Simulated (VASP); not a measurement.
A run of VASP 6.6.1 is set up as follows.

The input INCAR:

```
ALGO = Normal
EDIFF = 1E-7
EDIFFG = -0.002
ENCUT = 600
GGA = CA
GGA_COMPAT = False
IBRION = 2
ISIF = 3
ISMEAR = 0
LASPH = True
LCHARG = False
LREAL = False
LWAVE = False
NELM = 120
NELMIN = 4
NSW = 100
PREC = Accurate
SIGMA = 0.1
```

File KPOINTS:

```
k-points
0
Gamma
  16 16 16
```

Contents of POSCAR:

```
TaN
1.0
    0.0000000000      2.1751010726      2.1751010726
    2.1751010726      0.0000000000      2.1751010726
    2.1751010726      2.1751010726      0.0000000000
Ta N
1 1
Direct
    0.5000000000      0.5000000000      0.5000000000
    0.0000000000      0.0000000000      0.0000000000
```

Potentials or basis: VASP PAW LDA potentials, release 64 (Ta_pv, N).

The run is started by

```bash
$ cat potpaw_LDA.64/Ta_pv/POTCAR potpaw_LDA.64/N/POTCAR > POTCAR
$ mpirun -np 1 vasp_std > vasp.out
```

Q: Predict the relaxed cell.

A: a = 3.080 Å, b = 3.080 Å, c = 3.080 Å, α = 60.00°, β = 60.00°, γ = 60.00°.

Q: Estimate the band gap on the k mesh.

A: Zero (bands 8 and 9 overlap by 4.18 eV).

Q: Predict the space group after relaxing (to 0.1 Å).

A: Fm-3m (No. 225).

Final structure:
```
Ta N
1.0
     0.00000    2.17810    2.17810
     2.17810    0.00000    2.17810
     2.17810    2.17810    0.00000
Ta N
1 1
Direct
  0.50000 0.50000 0.50000
  0.00000 0.00000 0.00000
```

Caveat: the highest band is partly filled, so the run has too few bands; spin-orbit coupling is left out, which moves the levels of the heavy elements.

The LDA cell relaxation behind this (2 atoms in its input) needed 78 s on one MPI rank of Intel Xeon 8481C. The host was shared with other jobs, which can slow a run.
